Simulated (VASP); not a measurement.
# LaPSe4 (P2/m) in VASP: a series of runs

Runs on LaPSe4. Level: PBE. Tasks: single point.

All numbers are computed with VASP 6.6.1; they aren't measurements. Logs are shortened: lines on timing, memory, paths and dates and some standing lists are left out, and cuts for length are marked.

## (1) The cell of the first run

It takes space group P2/m (No. 10, monoclinic). Conventional cell: a = 5.566 Å, b = 4.157 Å, c = 7.438 Å, α = 90.00°, β = 108.16°, γ = 90.00°. Within 4.4 Å of La (site symmetry 2/m) lie 10 Se at 3.03 to 4.38 Å and 2 La at 4.16 Å and 4 P at 4.26 Å. Within 3.3 Å of P (site symmetry 2/m) lie 6 Se at 2.50 to 2.63 Å. Within 3.4 Å of Se (site symmetry m) lie 2 Se at 2.58 to 3.23 Å and 2 P at 2.63 Å and 1 La at 3.15 Å. Within 3.3 Å of Se (site symmetry m) lie 1 P at 2.50 Å and 1 Se at 2.90 Å and 2 La at 3.03 Å.

The cell was generated, and may not be a known phase.

## (2) Single point, PBE

Input file INCAR:

```
ALGO = Normal ; EDIFF = 1E-6
ENCUT = 500 ; GGA = PE
GGA_COMPAT = False ; ISIF = 2
ISMEAR = 0 ; LASPH = True
LCHARG = False ; LMAXMIX = 6
LREAL = False ; LWAVE = False
NBANDS = 29 ; NELM = 200
PREC = Accurate ; SIGMA = 0.15
```

Input file KPOINTS:

```
k-points
0
Gamma
  2 3 2
```

Input file POSCAR:

```
LaPSe4
1.0
    5.4844155459      0.0000000000     -0.9481666099
    0.0000000000      4.1574415271      0.0000000000
   -1.0801406794      0.0000000000      7.3589687433
La P Se
1 1 4
Direct
    0.0000000000      0.0000000000      0.0000000000
    0.0000000000      0.5000000000      0.5000000000
    0.2563403704      0.0000000000      0.4414823280
    0.2711782460      0.5000000000      0.8391172891
    0.7288217540      0.5000000000      0.1608827109
    0.7436596296      0.0000000000      0.5585176720
```

Potentials or basis: VASP PAW PBE potentials, release 64 (La, P, Se).

The run is started by

```
cat potpaw_PBE.64/La/POTCAR potpaw_PBE.64/P/POTCAR potpaw_PBE.64/Se/POTCAR > POTCAR
mpirun -np 1 vasp_std > vasp.out
```

OUTCAR:

```text
EDIFF = 1E-6
   ENCUT = 500
   GGA = PE
   ISIF = 2
   ISMEAR = 0
   LASPH = True
   LREAL = False
   NELM = 200
   PREC = Accurate

 ion  position               nearest neighbor table
   1  0.000  0.000  0.000-   4 3.03   5 3.03   4 3.03   5 3.03   3 3.15   6 3.15
   2  0.000  0.500  0.500-   4 2.50   5 2.50   3 2.63   6 2.63   3 2.63   6 2.63
   3  0.256  0.000  0.441-   6 2.58   2 2.63   2 2.63   1 3.15
   4  0.271  0.500  0.839-   2 2.50   1 3.03   1 3.03
   5  0.729  0.500  0.161-   2 2.50   1 3.03   1 3.03
   6  0.744  0.000  0.559-   3 2.58   2 2.63   2 2.63   1 3.15

  LATTYP: Found a simple monoclinic cell.
 ALAT       =     5.5657734234
 B/A-ratio  =     0.7469656436
 C/A-ratio  =     1.3363492626
 COS(beta)  =    -0.3116507182

  Lattice vectors:

 A1 = (   5.4844155459,   0.0000000000,  -0.9481666099)
 A2 = (   0.0000000000,   4.1574415271,   0.0000000000)
 A3 = (  -1.0801406794,   0.0000000000,   7.3589687433)

Analysis of symmetry for initial positions (statically):
=====================================================================
 Subroutine PRICEL returns:
 Original cell was already a primitive cell.

 Routine SETGRP: Setting up the symmetry group for a
 simple monoclinic supercell.

 Subroutine GETGRP returns: Found  4 space group operations
 (whereof  4 operations were pure point group operations)
 out of a pool of  4 trial point group operations.

The static configuration has the point symmetry C_2h.

Analysis of symmetry for dynamics (positions and initial velocities):
=====================================================================
 Subroutine PRICEL returns:
 Original cell was already a primitive cell.

 Routine SETGRP: Setting up the symmetry group for a
 simple monoclinic supercell.

 Subroutine GETGRP returns: Found  4 space group operations
 (whereof  4 operations were pure point group operations)
 out of a pool of  4 trial point group operations.

The dynamic configuration has the point symmetry C_2h.

 Subroutine INISYM returns: Found  4 space group operations
 (whereof  4 operations are pure point group operations),
 and found     1 'primitive' translations

----------------------------------------------------------------------------------------

                                     Primitive cell

  volume of cell :     163.5350

  direct lattice vectors                    reciprocal lattice vectors
     5.484415546  0.000000000 -0.948166610     0.187082171  0.000000000  0.027459699
     0.000000000  4.157441527  0.000000000     0.000000000  0.240532547  0.000000000
    -1.080140679  0.000000000  7.358968743     0.024104610  0.000000000  0.139426651

  length of vectors
     5.565773423  4.157441527  7.437817210     0.189086684  0.240532547  0.141494959

  position of ions in fractional coordinates (direct lattice)
     0.000000000  0.000000000  0.000000000
     0.000000000  0.500000000  0.500000000
     0.256340370  0.000000000  0.441482328
     0.271178246  0.500000000  0.839117289
     0.728821754  0.500000000  0.160882711
     0.743659630  0.000000000  0.558517672

  ion indices of the primitive-cell ions
   primitive index   ion index
                 1           1
                 2           2
                 3           3
                 4           4
                 5           5
                 6           6

----------------------------------------------------------------------------------------

 KPOINTS: k-points

Automatic generation of k-mesh.
 Grid dimensions read from file:
 generate k-points for:    2    3    2

 Generating k-lattice:

  Cartesian coordinates                     Fractional coordinates (reciprocal lattice)
     0.093541086  0.000000000  0.013729849     0.500000000  0.000000000  0.000000000
     0.000000000  0.080177516  0.000000000     0.000000000  0.333333333  0.000000000
     0.012052305  0.000000000  0.069713326     0.000000000  0.000000000  0.500000000

  Length of vectors
     0.094543342  0.080177516  0.070747479

  Shift w.r.t. Gamma in fractional coordinates (k-lattice)
     0.000000000  0.000000000  0.000000000

 Subroutine IBZKPT returns following result:
 ===========================================

 Found      8 irreducible k-points:

 Following reciprocal coordinates:
            Coordinates               Weight
  0.000000  0.000000  0.000000      1.000000
  0.500000  0.000000 -0.000000      1.000000
  0.000000  0.333333  0.000000      2.000000
  0.500000  0.333333 -0.000000      2.000000
  0.000000  0.000000  0.500000      1.000000
  0.500000  0.000000  0.500000      1.000000
  0.000000  0.333333  0.500000      2.000000
  0.500000  0.333333  0.500000      2.000000
   k-points           NKPTS =      8   k-points in BZ     NKDIM =      8   number of bands    NBANDS=     29
   number of dos      NEDOS =    301   number of ions     NIONS =      6
   total plane-waves  NPLWV =  68040
   dimension x,y,z NGX =    42 NGY =   30 NGZ =   54
   dimension x,y,z NGXF=    84 NGYF=   60 NGZF=  108
   ions per type =               1   1   4
   NGX,Y,Z   is equivalent  to a cutoff of  12.55, 12.00, 12.07 a.u.
   NGXF,Y,Z  is equivalent  to a cutoff of  25.09, 23.99, 24.14 a.u.
 SYSTEM =  unknown system
   PREC   = accura    normal or accurate (medium, high low for compatibility)
   ISTART =      0    job   : 0-new  1-cont  2-samecut
   ICHARG =      2    charge: 1-file 2-atom 10-const
   ISPIN  =      1    spin polarized calculation?
   LNONCOLLINEAR =      F non collinear calculations
   LSORBIT =      F    spin-orbit coupling
   LASPH  =      T    aspherical Exc in radial PAW
   ENCUT  =  500.0 eV  36.75 Ry    6.06 a.u.  10.15  7.58 13.56*2*pi/ulx,y,z
   NELM   =    200;   NELMIN=  2; NELMDL= -5     # of ELM steps
   EDIFF  = 0.1E-05   stopping-criterion for ELM
   LREAL  =      F    real-space projection
   EDIFFG = 0.1E-04   stopping-criterion for IOM
   NSW    =      0    number of steps for IOM
   IBRION =     -1    ionic relax: 0-MD 1-quasi-New 2-CG
   NFREE  =      0    steps in history (QN), initial steepest desc. (CG)
   ISIF   =      2    stress and relaxation
   ISYM   =      2    0-nonsym 1-usesym 2-fastsym
   POTIM  = 0.5000    time-step for ionic-motion
   TEBEG  =    0.0;   TEEND  =   0.0 temperature during run
   PSTRESS=    0.0 pullay stress
   NELECT =      40.0000    total number of electrons
   NUPDOWN=      -1.0000    fix difference up-down
   EMIN   =  10.00;   EMAX   =-10.00  energy-range for DOS
   EFERMI =   0.00;   METHOD = LEGACY
   ISMEAR =     0;   SIGMA  =   0.15  broadening in eV -4-tet -1-fermi 0-gaus
   EFERMI_NEDOS =   21; number of points for ismear=-14 and -15
   IALGO  =     38    algorithm
   IMIX   =      4    mixing-type and parameters
     AMIX     =   0.40;   BMIX     =  1.00
     AMIX_MAG =   1.60;   BMIX_MAG =  1.00
  volume/ion in A,a.u.               =      27.26       183.93
  Fermi-wavevector in a.u.,A,eV,Ry     =   1.023822  1.934744 14.261792  1.048212
  Thomas-Fermi vector in A             =   2.157576
   LORBIT       =      0    0 simple, 1 ext, 2 COOP (PROOUT), +10 PAW based schemes
   GGA     = PE    functional components
   LHFCALC =     F    Hartree Fock is set to
   AEXX    =    0.0000 exact exchange contribution
   IVDW    =     0    specifies the selected vdW correction
   LEPSILON=     F    determine dielectric tensor
   LRPA    =     F    only Hartree local field effects (RPA)
 non-spin polarized calculation
 Gauss-broadening in eV      SIGMA  =   0.15
  energy-cutoff  :      500.00
  volume of cell :      163.53
 maximum number of plane-waves:      4188
 NGX is ok and might be reduce to    42
   NGX = 21   NGY = 15   NGZ = 27

 number of electron      40.0000004 magnetization

 Free energy of the ion-electron system (eV)
  ---------------------------------------------------
  ext. energy  EPLUGINS =         0.00000000
  ---------------------------------------------------
  free energy    TOTEN  =       -28.00180530 eV

  energy without entropy =      -27.97355023  energy(sigma->0) =      -27.98767777

 E-fermi :   4.5042     XC(G=0):  -9.0878

 val. band max:        4.4845206244   @ k =   0.5000   0.3333  -0.0000
 cond. band min:       4.6516225395   @ k =   0.5000   0.0000   0.5000
 fundamental gap:      0.1671019151
 Fermi energy:         4.5042124738

 k-point     1 :       0.0000    0.0000    0.0000
  band No.  band energies     occupation
      1     -28.3869      2.00000
      2     -12.2905      2.00000
      3     -12.2090      2.00000
      4     -11.9734      2.00000
      5     -10.5280      2.00000
      6      -8.4837      2.00000
[... 21 lines left out ...]
     28       6.5881      0.00000
     29       6.6191      0.00000

 k-point     2 :       0.5000    0.0000   -0.0000
  band No.  band energies     occupation
      1     -28.3865      2.00000
      2     -12.3442      2.00000
      3     -12.2283      2.00000
      4     -11.9713      2.00000
      5      -9.8126      2.00000
      6      -9.2198      2.00000
[... 21 lines left out ...]
     28       6.4992      0.00000
     29       6.8193      0.00000

 k-point     3 :       0.0000    0.3333    0.0000
  band No.  band energies     occupation
      1     -28.3706      2.00000
      2     -12.3614      2.00000
      3     -12.1819      2.00000
      4     -12.1529      2.00000
      5      -9.9538      2.00000
      6      -8.5124      2.00000
[... 21 lines left out ...]
     28       6.5359      0.00000
     29       6.6427      0.00000

 k-point     4 :       0.5000    0.3333   -0.0000
  band No.  band energies     occupation
      1     -28.3703      2.00000
      2     -12.3320      2.00000
      3     -12.2023      2.00000
      4     -12.1746      2.00000
      5      -9.0777      2.00000
      6      -9.0452      2.00000
[... 21 lines left out ...]
     28       6.5703      0.00000
     29       6.6355      0.00000

 k-point     5 :       0.0000    0.0000    0.5000
  band No.  band energies     occupation
      1     -28.3868      2.00000
      2     -12.3406      2.00000
      3     -12.2321      2.00000
      4     -11.9733      2.00000
      5     -10.2559      2.00000
      6      -8.6970      2.00000
[... 21 lines left out ...]
     28       6.5319      0.00000
     29       6.6520      0.00000

 k-point     6 :       0.5000    0.0000    0.5000
  band No.  band energies     occupation
      1     -28.3865      2.00000
      2     -12.3687      2.00000
      3     -12.2269      2.00000
      4     -11.9712      2.00000
      5      -9.6374      2.00000
      6      -9.3273      2.00000
[... 21 lines left out ...]
     28       6.5331      0.00000
     29       6.5678      0.00000

 k-point     7 :       0.0000    0.3333    0.5000
  band No.  band energies     occupation
      1     -28.3706      2.00000
      2     -12.3555      2.00000
      3     -12.2165      2.00000
      4     -12.1612      2.00000
      5      -9.7880      2.00000
      6      -8.3063      2.00000
[... 21 lines left out ...]
     28       6.6352      0.00000
     29       6.7837      0.00000

 k-point     8 :       0.5000    0.3333    0.5000
  band No.  band energies     occupation
      1     -28.3703      2.00000
      2     -12.3275      2.00000
      3     -12.1943      2.00000
      4     -12.1856      2.00000
      5      -9.1895      2.00000
      6      -9.1566      2.00000
[... 21 lines left out ...]
     28       6.5516      0.00000
     29       6.7113      0.00000

------------------------ aborting loop because EDIFF is reached ----------------------------------------

  FORCE on cell =-STRESS in cart. coord.  units (eV):
  Direction    XX          YY          ZZ          XY          YZ          ZX
  --------------------------------------------------------------------------------------
  -------------------------------------------------------------------------------------
  Total        0.1556942      0.0736872      0.0433021      0.0000000      0.0000000     -0.0267004
  in kB        1.5253597      0.7219248      0.4242375      0.0000000      0.0000000     -0.2615875
  external PRESSURE =       0.8905073 kB  Pullay stress =       0.0000000 kB

 VOLUME and BASIS-vectors are now :
 -----------------------------------------------------------------------------
  energy-cutoff  :      500.00
  volume of cell :      163.53
      direct lattice vectors                 reciprocal lattice vectors
     5.484415546  0.000000000 -0.948166610     0.187082171  0.000000000  0.027459699
     0.000000000  4.157441527  0.000000000     0.000000000  0.240532547  0.000000000
    -1.080140679  0.000000000  7.358968743     0.024104610  0.000000000  0.139426651

 POSITION                                       TOTAL-FORCE (eV/Angst)
 -----------------------------------------------------------------------------------
      0.00000      0.00000      0.00000         0.000000     -0.000000      0.000000
     -0.54007      2.07872      3.67948         0.000000     -0.000000      0.000000
      0.92901      0.00000      3.00580        -0.013990     -0.000000     -0.012548
      0.58089      2.07872      5.91792         0.013560     -0.000000      0.019279
      3.82339      2.07872      0.49289        -0.013560      0.000000     -0.019279
      3.47526      0.00000      3.40500         0.013990     -0.000000      0.012548
 -----------------------------------------------------------------------------------
    total drift:                               -0.000000      0.000000      0.000000

  FREE ENERGIE OF THE ION-ELECTRON SYSTEM (eV)
  ---------------------------------------------------
  free  energy   TOTEN  =       -28.0018053041 eV

  energy  without entropy=      -27.9735502285  energy(sigma->0) =      -27.98767777
```

It took 42 s on 1 thread of Intel Xeon (Emerald Rapids), shared host; peak memory 0.26 GiB.

Results:

| Item | Value |
| --- | --- |
| Free energy | -28.0018 eV |
| Pressure | 0.1 GPa |
| Largest force | 0.024 eV/Å |
| Band gap on the k mesh | zero (bands 20 and 21 overlap by 0.26 eV) |

Forces on the atoms (eV/Å):
```
La   0.000  0.000  0.000
P    0.000  0.000  0.000
Se  -0.014  0.000 -0.013
Se   0.014  0.000  0.019
Se  -0.014  0.000 -0.019
Se   0.014  0.000  0.013
```

Caveat: the k points lie up to 0.59 Å⁻¹ apart; semilocal functionals underestimate gaps, and a narrow one can read as zero; spin-orbit coupling is left out, which moves the levels of the heavy elements.

## (3) Single point, PBE

This run uses another cell than the first one, of 27.71 Å³/atom.

INCAR is that of step 2.

KPOINTS is that of step 2.

Input file POSCAR:

```
LaPSe4
1.0
    5.6112972079      0.0000000000     -0.2893417469
    0.0000000000      5.2076390156      0.0000000000
   -0.5358527281      0.0000000000      5.7175481375
La P Se
1 1 4
Direct
    0.5000000000      0.5000000000      0.5000000000
    0.0000000000      0.0000000000      0.0000000000
    0.6288030438      0.0000000000      0.7203802380
    0.9659297306      0.5000000000      0.2326970582
    0.0340702694      0.5000000000      0.7673029418
    0.3711969562      0.0000000000      0.2796197620
```

Potentials or basis: VASP PAW PBE potentials, release 64 (La, P, Se).

The run is started by

```
cat potpaw_PBE.64/La/POTCAR potpaw_PBE.64/P/POTCAR potpaw_PBE.64/Se/POTCAR > POTCAR
mpirun -np 1 vasp_std > vasp.out
```

It took 55 s on 1 thread of Intel Xeon 8481C, shared host; peak memory 0.27 GiB.

It converged, with:

* Free energy: -27.4662 eV
* Pressure: 0.0 GPa
* Largest force: 0.082 eV/Å
* Band gap on the k mesh: zero (bands 20 and 21 overlap by 1.03 eV)

Forces on the atoms (eV/Å):
```
La   0.000  0.000  0.000
P    0.000  0.000  0.000
Se   0.022  0.000 -0.064
Se   0.018  0.000  0.080
Se  -0.018  0.000 -0.080
Se  -0.022  0.000  0.064
```

Stress tensor (GPa, compression positive):
```
 0.28  0.00  0.11
 0.00 -0.48  0.00
 0.11  0.00  0.29
```

Levels at points of the mesh, in eV from the Fermi level:
```tsv
k point	band 16	band 17	band 18	band 19	band 20	band 21	band 22	band 23	band 24	band 25
(0.00, 0.00, 0.00)	-1.75	-1.45	-1.00	-0.40	-0.27	-0.17	1.80	2.39	2.56	2.72
(0.50, 0.00, 0.00)	-1.93	-1.58	-0.74	-0.67	0.13	1.24	1.36	1.94	2.68	2.70
(0.00, 0.00, 0.50)	-1.84	-1.81	-1.02	-0.71	-0.40	0.35	1.13	2.19	2.76	2.81
(0.50, 0.00, 0.50)	-1.56	-1.53	-1.52	-1.03	-0.67	0.22	0.65	2.57	2.73	2.78
```

Caveat: the k points lie up to 0.57 Å⁻¹ apart, too coarse for converged energies and pressures of a metal; spin-orbit coupling is left out, which moves the levels of the heavy elements.

The gap in the log of VASP goes by the Fermi energy; the results here count the filled bands.